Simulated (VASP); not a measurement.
Zr: single point with PBEsol+D3(BJ)

The system is Zr, a slab with vacuum.

```
Zr
1.0
     1.56975    2.71890    0.00000
    -3.13951    0.00000    0.00000
     0.00000    0.00000   25.28912
Zr
3
Cartesian
  -1.5698 0.9063 7.0000
  0.0000 1.8126 9.4536
  -1.5698 0.9063 12.0225
```

```json
{
 "Program": "VASP 6.6.1",
 "Task": "single point",
 "Functional": "PBEsol",
 "Dispersion": "D3(BJ)",
 "Potentials or basis": "VASP PAW PBE potentials, release 64 (Zr_sv)",
 "Cutoff": "400 eV",
 "k mesh": "12 × 12 × 1",
 "Occupations": "methfessel-paxton, width 0.1 eV",
 "Spin": "no spin polarisation"
}
```

The largest force is 0.315 eV/Å and the band gap on the k mesh is zero (bands 18 and 19 overlap by 1.04 eV). The dispersion energy per atom is -0.384 eV.

Forces on the atoms (eV/Å):
```
Zr   0.000  0.000 -0.035
Zr   0.000  0.000  0.315
Zr   0.000  0.000 -0.280
```

Levels at points of the mesh, in eV from the Fermi level:
```
           k point  band 15  band 16  band 17  band 18  band 19  band 20  band 21  band 22
(0.00, 0.00, 0.00)    -3.08    -0.07     0.09     0.82     1.03     1.03     1.10     1.10
(0.50, 0.00, 0.00)    -2.38    -1.50    -0.95    -0.01     1.31     1.32     1.64     2.21
```

Run time: 86 s on 1 thread of Intel Xeon 8481C, with other jobs on the host, peak memory 0.27 GiB.

Caveat: the PAW data sets were made with another functional, which shifts forces and pressure a little.
